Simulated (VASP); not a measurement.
# AlIn2Sb2As (I4/mmm) in VASP: relaxation of cell and atoms with PBE

Aim: the relaxation of cell and atoms of AlIn2Sb2As with PBE.

Everything below comes from runs of VASP 6.6.1. Logs are shortened: lines on timing, memory, paths and dates and some standing lists are left out, and cuts for length are marked.

**1. The cell of the first run**

Symmetry: I4/mmm, No. 139, tetragonal system. Conventional cell: a = 4.726 Å, b = 4.726 Å, c = 12.380 Å, α = 90.00°, β = 90.00°, γ = 90.00°. Al (site symmetry 4/mmm) has 4 As at 3.34 Å and 10 In at 3.78 to 4.43 Å and 8 Sb at 3.89 Å within 4.5 Å. In (site symmetry 4mm) has 1 As at 1.76 Å within 2.3 Å. Sb (site symmetry -4m2) has 4 In at 2.71 Å and 4 Sb at 3.34 Å within 3.6 Å. Within 2.3 Å of As (site symmetry 4/mmm) lie 2 In at 1.76 Å.

The cell was generated, and may not be a known phase.

**2. Relaxation of cell and atoms, PBE**

The input, INCAR:

```
ALGO = Normal ; EDIFF = 1E-7
EDIFFG = -0.04 ; ENCUT = 500
GGA = PE ; GGA_COMPAT = False
IBRION = 2 ; ISIF = 3
ISMEAR = 0 ; KPAR = 8
LASPH = True ; LCHARG = False
LREAL = False ; LWAVE = False
NELM = 120 ; NELMIN = 4
NSW = 90 ; PREC = Accurate
SIGMA = 0.1
```

The input, KPOINTS:

```
k-points
0
Gamma
  6 6 6
```

The input, POSCAR:

```
AlIn2Sb2As
1.0
   -2.3631819300      2.3631819300      6.1901240100
    2.3631819300     -2.3631819300      6.1901240100
    2.3631819300      2.3631819300     -6.1901240100
Al In Sb As
1 2 2 1
Direct
    0.5000000000      0.5000000000      0.0000000000
    0.1424100000      0.1424100000      0.0000000000
    0.8575900000      0.8575900000      0.0000000000
    0.7500000000      0.2500000000      0.5000000000
    0.2500000000      0.7500000000      0.5000000000
    0.0000000000      0.0000000000      0.0000000000
```

Potentials or basis: VASP PAW PBE potentials, release 64 (Al, In_d, Sb, As).

On the command line:

```console
$ cat potpaw_PBE.64/Al/POTCAR potpaw_PBE.64/In_d/POTCAR potpaw_PBE.64/Sb/POTCAR potpaw_PBE.64/As/POTCAR > POTCAR
$ mpirun -np 8 vasp_std > vasp.out
```

OUTCAR:

```text
EDIFF = 1E-7
   EDIFFG = -0.04
   ENCUT = 500
   GGA = PE
   IBRION = 2
   ISIF = 3
   ISMEAR = 0
   LASPH = True
   LREAL = False
   NELM = 120
   NELMIN = 4
   NSW = 90
   PREC = Accurate

 ion  position               nearest neighbor table
   1  0.500  0.500  0.000-
   2  0.142  0.142  0.000-   6 1.76   5 2.71   4 2.71   4 2.71   5 2.71   3 3.53
   3  0.858  0.858  0.000-   6 1.76   5 2.71   4 2.71   4 2.71   5 2.71   2 3.53
   4  0.750  0.250  0.500-   3 2.71   2 2.71   3 2.71   2 2.71   5 3.34   5 3.34   5 3.34   5 3.34

   5  0.250  0.750  0.500-   3 2.71   2 2.71   3 2.71   2 2.71   4 3.34   4 3.34   4 3.34   4 3.34

   6  0.000  0.000  0.000-   2 1.76   3 1.76

  LATTYP: Found a body centered tetragonal cell.
 ALAT       =     4.7263638600
 C/A-ratio  =     2.6194022269

  Lattice vectors:

 A1 = (  -2.3631819300,   2.3631819300,   6.1901240100)
 A2 = (   2.3631819300,  -2.3631819300,   6.1901240100)
 A3 = (   2.3631819300,   2.3631819300,  -6.1901240100)

Analysis of symmetry for initial positions (statically):
=====================================================================
 Subroutine PRICEL returns:
 Original cell was already a primitive cell.

 Routine SETGRP: Setting up the symmetry group for a
 body centered tetragonal supercell.

 Subroutine GETGRP returns: Found 16 space group operations
 (whereof 16 operations were pure point group operations)
 out of a pool of 16 trial point group operations.

The static configuration has the point symmetry D_4h.

Analysis of symmetry for dynamics (positions and initial velocities):
=====================================================================
 Subroutine PRICEL returns:
 Original cell was already a primitive cell.

 Routine SETGRP: Setting up the symmetry group for a
 body centered tetragonal supercell.

 Subroutine GETGRP returns: Found 16 space group operations
 (whereof 16 operations were pure point group operations)
 out of a pool of 16 trial point group operations.

The dynamic configuration has the point symmetry D_4h.

 Subroutine INISYM returns: Found 16 space group operations
 (whereof 16 operations are pure point group operations),
 and found     1 'primitive' translations

----------------------------------------------------------------------------------------

                                     Primitive cell

  volume of cell :     138.2782

  direct lattice vectors                    reciprocal lattice vectors
    -2.363181930  2.363181930  6.190124010     0.000000000  0.211579140  0.080773826
     2.363181930 -2.363181930  6.190124010     0.211579140  0.000000000  0.080773826
     2.363181930  2.363181930 -6.190124010     0.211579140  0.211579140  0.000000000

  length of vectors
     7.034692099  7.034692099  7.034692099     0.226473273  0.226473273  0.299218089

  position of ions in fractional coordinates (direct lattice)
     0.500000000  0.500000000  0.000000000
     0.142410000  0.142410000  0.000000000
     0.857590000  0.857590000  0.000000000
     0.750000000  0.250000000  0.500000000
     0.250000000  0.750000000  0.500000000
     0.000000000  0.000000000  0.000000000

  ion indices of the primitive-cell ions
   primitive index   ion index
                 1           1
                 2           2
                 3           3
                 4           4
                 5           5
                 6           6

----------------------------------------------------------------------------------------

 KPOINTS: k-points

Automatic generation of k-mesh.
 Grid dimensions read from file:
 generate k-points for:    6    6    6

 Generating k-lattice:

  Cartesian coordinates                     Fractional coordinates (reciprocal lattice)
     0.000000000  0.035263190  0.013462304     0.166666667  0.000000000 -0.000000000
     0.035263190  0.000000000  0.013462304     0.000000000  0.166666667 -0.000000000
     0.035263190  0.035263190  0.000000000     0.000000000  0.000000000  0.166666667

  Length of vectors
     0.037745546  0.037745546  0.049869682

  Shift w.r.t. Gamma in fractional coordinates (k-lattice)
     0.000000000  0.000000000  0.000000000

 Subroutine IBZKPT returns following result:
 ===========================================

 Found     30 irreducible k-points:

 Following reciprocal coordinates:
            Coordinates               Weight
  0.000000  0.000000  0.000000      1.000000
  0.166667  0.000000  0.000000      8.000000
  0.333333 -0.000000  0.000000      8.000000
  0.500000 -0.000000  0.000000      4.000000
  0.166667  0.166667  0.000000      8.000000
  0.333333  0.166667  0.000000     16.000000
[... 16 lines left out ...]
 -0.333333 -0.333333  0.166667      8.000000
 -0.166667 -0.333333  0.166667      8.000000
 [... further k-points ...]
   k-points           NKPTS =     30   k-points in BZ     NKDIM =     30   number of bands    NBANDS=     26
   number of dos      NEDOS =    301   number of ions     NIONS =      6
   total plane-waves  NPLWV = 157464
   dimension x,y,z NGX =    54 NGY =   54 NGZ =   54
   dimension x,y,z NGXF=   108 NGYF=  108 NGZF=  108
   ions per type =               1   2   2   1
   NGX,Y,Z   is equivalent  to a cutoff of  12.76, 12.76, 12.76 a.u.
   NGXF,Y,Z  is equivalent  to a cutoff of  25.52, 25.52, 25.52 a.u.
 SYSTEM =  unknown system
   PREC   = accura    normal or accurate (medium, high low for compatibility)
   ISTART =      0    job   : 0-new  1-cont  2-samecut
   ICHARG =      2    charge: 1-file 2-atom 10-const
   ISPIN  =      1    spin polarized calculation?
   LNONCOLLINEAR =      F non collinear calculations
   LSORBIT =      F    spin-orbit coupling
   LASPH  =      T    aspherical Exc in radial PAW
   ENCUT  =  500.0 eV  36.75 Ry    6.06 a.u.  12.83 12.83 12.83*2*pi/ulx,y,z
   NELM   =    120;   NELMIN=  4; NELMDL= -5     # of ELM steps
   EDIFF  = 0.1E-06   stopping-criterion for ELM
   LREAL  =      F    real-space projection
   EDIFFG = -.4E-01   stopping-criterion for IOM
   NSW    =     90    number of steps for IOM
   IBRION =      2    ionic relax: 0-MD 1-quasi-New 2-CG
   NFREE  =      1    steps in history (QN), initial steepest desc. (CG)
   ISIF   =      3    stress and relaxation
   ISYM   =      2    0-nonsym 1-usesym 2-fastsym
   POTIM  = 0.5000    time-step for ionic-motion
   TEBEG  =    0.0;   TEEND  =   0.0 temperature during run
   PSTRESS=    0.0 pullay stress
   NELECT =      44.0000    total number of electrons
   NUPDOWN=      -1.0000    fix difference up-down
   EMIN   =  10.00;   EMAX   =-10.00  energy-range for DOS
   EFERMI =   0.00;   METHOD = LEGACY
   ISMEAR =     0;   SIGMA  =   0.10  broadening in eV -4-tet -1-fermi 0-gaus
   EFERMI_NEDOS =   21; number of points for ismear=-14 and -15
   IALGO  =     38    algorithm
   IMIX   =      4    mixing-type and parameters
     AMIX     =   0.40;   BMIX     =  1.00
     AMIX_MAG =   1.60;   BMIX_MAG =  1.00
  volume/ion in A,a.u.               =      23.05       155.52
  Fermi-wavevector in a.u.,A,eV,Ry     =   1.117655  2.112062 16.995760  1.249153
  Thomas-Fermi vector in A             =   2.254280
   LORBIT       =      0    0 simple, 1 ext, 2 COOP (PROOUT), +10 PAW based schemes
   GGA     = PE    functional components
   LHFCALC =     F    Hartree Fock is set to
   AEXX    =    0.0000 exact exchange contribution
   IVDW    =     0    specifies the selected vdW correction
   LEPSILON=     F    determine dielectric tensor
   LRPA    =     F    only Hartree local field effects (RPA)
 conjugate gradient relaxation of ions
 non-spin polarized calculation
 Gauss-broadening in eV      SIGMA  =   0.10
  energy-cutoff  :      500.00
  volume of cell :      138.28
 maximum number of plane-waves:      3535
 NGX is ok and might be reduce to    54

--------------------------------------- Ionic step        1  -------------------------------------------

 number of electron      43.9999998 magnetization

 Free energy of the ion-electron system (eV)
  ---------------------------------------------------
  ext. energy  EPLUGINS =         0.00000000
  ---------------------------------------------------
  free energy    TOTEN  =        -1.26880452 eV

  energy without entropy =       -1.25951377  energy(sigma->0) =       -1.26415914

 E-fermi :   8.1172     XC(G=0): -10.0930

 val. band max:        8.1093399729   @ k =  -0.1667   0.1667   0.0000
 cond. band min:       8.2035624070   @ k =  -0.3333   0.5000   0.3333
 fundamental gap:      0.0942224341
 Fermi energy:         8.1171702744

 k-point     1 :       0.0000    0.0000    0.0000
  band No.  band energies     occupation
      1     -10.2090      2.00000
      2      -9.5705      2.00000
      3      -8.6380      2.00000
      4      -8.6380      2.00000
      5      -8.4154      2.00000
      6      -8.4154      2.00000
[... 1506 lines left out ...]
     25       7.0359      0.00000
     26       7.3954      0.00000

 [... further k-points ...]

[... ionic steps 4 to 32 ...]

--------------------------------------- Ionic step       33  -------------------------------------------

 number of electron      43.9999999 magnetization

------------------------ aborting loop because EDIFF is reached ----------------------------------------

  FORCE on cell =-STRESS in cart. coord.  units (eV):
  Direction    XX          YY          ZZ          XY          YZ          ZX
  --------------------------------------------------------------------------------------
  -------------------------------------------------------------------------------------
  Total       -0.0196981     -0.0196981     -0.0506739      0.0000000     -0.0000000      0.0000000
  in kB       -0.1705927     -0.1705927     -0.4388548      0.0000000     -0.0000000      0.0000000
  external PRESSURE =      -0.2600134 kB  Pullay stress =       0.0000000 kB
[... 65 lines left out ...]
  energy  without entropy=      -19.7607708811  energy(sigma->0) =      -19.77600710

--------------------------------------- Ionic step       35  -------------------------------------------

 number of electron      43.9999962 magnetization

 Free energy of the ion-electron system (eV)
  ---------------------------------------------------
  ext. energy  EPLUGINS =         0.00000000
  ---------------------------------------------------
  free energy    TOTEN  =       -19.79166802 eV

  energy without entropy =      -19.76146869  energy(sigma->0) =      -19.77656835

 E-fermi :   5.1965     XC(G=0):  -8.9231

 val. band max:        5.1950957469   @ k =   0.1667   0.0000   0.0000
 cond. band min:       5.1984324404   @ k =  -0.3333   0.5000   0.1667
 fundamental gap:      0.0033366935
 Fermi energy:         5.1965491155

 k-point     1 :       0.0000    0.0000    0.0000
  band No.  band energies     occupation
      1      -9.4878      2.00000
      2      -9.4515      2.00000
      3      -9.4488      2.00000
      4      -9.4418      2.00000
      5      -9.4002      2.00000
      6      -9.4001      2.00000
[... 720 lines left out ...]
  FREE ENERGIE OF THE ION-ELECTRON SYSTEM (eV)
  ---------------------------------------------------
  free  energy   TOTEN  =       -19.7916680174 eV

  energy  without entropy=      -19.7614686860  energy(sigma->0) =      -19.77656835

 reached required accuracy - stopping structural energy minimisation
```

Run time: 29 min. Hardware: 8 MPI ranks of Intel Xeon Platinum 8375C at 2.90GHz (Ice Lake), shared host; peak memory 0.54 GiB.

Results:

```yaml
Free_energy: -19.7917 eV
Relaxed_volume: 30.81 Å³/atom
Relaxed_cell: a = 10.742 Å, b = 10.742 Å, c = 10.742 Å, α = 157.27°, β = 157.27°, γ = 32.36°
Space_group_after_relaxing_to_0.1_Å: I4/mmm (No. 139)
Energy_gained_by_relaxing: 3087.1 meV/atom
Ionic_steps: 35
Pressure_after_relaxing: 0.0 GPa
Largest_force_after_relaxing: 0.010 eV/Å
Band_gap_on_the_k_mesh: zero (bands 22 and 23 overlap by 1.53 eV)
```

Forces in eV/Å, atoms in the order of the input:
```
Al   0.000  0.000  0.000
In   0.000  0.000 -0.010
In   0.000  0.000  0.010
Sb   0.000  0.000  0.000
Sb   0.000  0.000  0.000
As   0.000  0.000  0.000
```

Stress tensor (GPa, compression positive):
```
-0.09  0.00  0.00
 0.00 -0.09  0.00
 0.00  0.00  0.11
```

Step by step:
```csv
step,energy change (eV),largest force (eV/Å),pressure (GPa),volume (Å³)
1,0.0000,30.8525,64.75,138.28
2,-7.9419,0.6508,-4.50,368.12
3,-10.3408,0.2300,2.12,323.40
4,-10.7297,0.0921,4.35,307.65
5,-10.9955,0.7109,7.43,284.02
6,-11.1986,3.6116,15.84,206.17
7,-11.8629,4.8967,21.93,171.01
8,-15.1163,0.8369,-4.11,289.63
9,-15.9378,1.5887,-0.65,235.53
10,-15.9386,1.5376,-0.95,237.89
11,-16.2633,1.4680,-0.72,229.14
12,-16.6815,0.0572,2.08,203.25
13,-16.7024,0.8774,0.66,211.54
14,-16.7234,0.6163,1.14,208.24
15,-16.7235,0.5587,1.24,207.62
16,-16.7801,0.2184,0.00,215.16
17,-16.7806,0.1845,-0.11,215.93
18,-16.8318,0.3076,-0.40,218.16
19,-16.9679,0.5484,-1.21,224.49
20,-17.1161,0.6373,-2.47,235.52
21,-17.1335,0.6410,-2.46,235.28
22,-17.1895,0.6522,-2.40,234.51
23,-17.3296,0.6214,-2.32,232.72
24,-17.6416,0.4800,-2.37,228.21
25,-18.1008,0.2855,-3.21,215.81
26,-18.3086,0.2259,-2.15,203.78
27,-18.4741,0.1468,-0.21,188.30
28,-18.4812,0.0793,1.25,181.13
29,-18.4862,0.1102,0.58,184.16
30,-18.5118,0.0367,0.70,182.67
31,-18.5141,0.1133,0.77,181.99
32,-18.5221,0.0665,0.01,184.85
33,-18.5222,0.0639,-0.03,185.00
34,-18.5224,0.0503,-0.03,184.96
35,-18.5229,0.0095,-0.03,184.83
```

Final structure:
```yaml
crystal:
  lattice:
    - [-2.11636, 2.11636, 10.31669]
    - [2.11636, -2.11636, 10.31669]
    - [2.11636, 2.11636, -10.31669]
  atoms:
    - { symbol: Al, position: [0.50000, 0.50000, 0.00000] }
    - { symbol: In, position: [0.13268, 0.13268, 0.00000] }
    - { symbol: In, position: [0.86732, 0.86732, 0.00000] }
    - { symbol: Sb, position: [0.75000, 0.25000, 0.50000] }
    - { symbol: Sb, position: [0.25000, 0.75000, 0.50000] }
    - { symbol: As, position: [0.00000, 0.00000, 0.00000] }
```

Caveat: the volume moved by over 15 % at a fixed basis, so the end points are rough; spin-orbit coupling is left out, which moves the levels of the heavy elements.
